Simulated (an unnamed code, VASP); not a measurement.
**One calculation of TiSe, two programs**

```
Ti Se
1.0
     3.30148    0.00000    0.00000
     0.00000    3.30148    0.00000
     0.00000    0.00000    3.30148
Ti Se
1 1
Direct
  0.00000 0.00000 0.00000
  0.50000 0.50000 0.50000
```

Change from the starting cell: species swapped into the InRh type (Pm-3m, No. 221).

Alike in both runs: task single point; functional PBE; k mesh 6 × 6 × 6; occupations gaussian, width 0.1 eV; collinear spin.

```csv
,VASP,unnamed code
version,VASP 6.6.1,unnamed code
potentials or method,"VASP PAW PBE potentials, release 64 (Ti_sv, Se), cutoff 520 eV","scalar-relativistic, plane waves, PAW"
valence electrons in the cell,18,28
```

The unnamed code gave:

```
gap on the k mesh at the Fermi level (eV) : none
pressure (GPa)                            : -8.5
net moment per atom (μB)                  : 0.00
```

Question: Estimate VASP's values.

Answer: gap on the k mesh at the Fermi level (eV): none; pressure (GPa): -8.4; net moment per atom (μB): 0.00.

A gap of «none» marks a metal or a gap that the smearing closes. VASP's potentials hold 18 valence electrons a cell and the unnamed code's 28, so a difference there can come from the potentials and not from the codes. The unnamed code's warnings: seeded moment not kept.

Time and hardware:

- unnamed code: 3.8 s of wall time on 1 thread of an Arm Neoverse V1, started by `dft run input.yaml --threads 1 --pin off --max-ram 2048MiB --backend cpu --events-out ev --progress --plain --runs-dir out`.

Each time is that of a single run on a host shared with other jobs, which can slow it. A time includes anything else that the run computed. The unnamed code was a development build.
